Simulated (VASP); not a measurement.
A run of VASP 6.6.1 is set up as follows.

The input INCAR:

```
SYSTEM = CdPd
  PREC = Accurate
  ENCUT = 520
  EDIFF = 1E-8
  ISMEAR = -1
  SIGMA = 0.15
  LREAL = .FALSE.
  LASPH = .TRUE.
  NELM = 80
  ALGO = Normal
  ISIF = 2
  LWAVE = .FALSE.
  LCHARG = .FALSE.
  GGA = CA
  NBANDS = 18
  IBRION = 8
  NSW = 1
```

The input KPOINTS:

```
regular mesh
0
G
  14 14 12
  0 0 0
```

POSCAR

```
CdPd
1.0
    2.9688783309      0.0000000000      0.0000000000
    0.0000000000      2.9688783309      0.0000000000
    0.0000000000      0.0000000000      3.6136401924
Cd Pd
1 1
Direct
    0.0000000000      0.0000000000      0.0000000000
    0.5000000000      0.5000000000      0.5000000000
```

Potentials or basis: VASP PAW LDA potentials, release 64 (Cd, Pd).

Launch:

```console
$ cat potpaw_LDA.64/Cd/POTCAR potpaw_LDA.64/Pd/POTCAR > POTCAR
$ mpirun -np 1 vasp_std > vasp.out
```

Estimate the highest phonon frequency at Γ.

200 cm⁻¹.

Phonon frequencies in cm⁻¹ (negative: imaginary):
```csv
q point,frequencies
"(0.000, 0.000, 0.000)",0 0 0 160 160 200
```

Caveat: the cell stands under pressure or tension, which shifts response properties.

Time and hardware: the LDA phonon run behind this took 20 min (wall time) on one MPI rank of Intel Xeon 8259CL. The host was shared with other jobs.
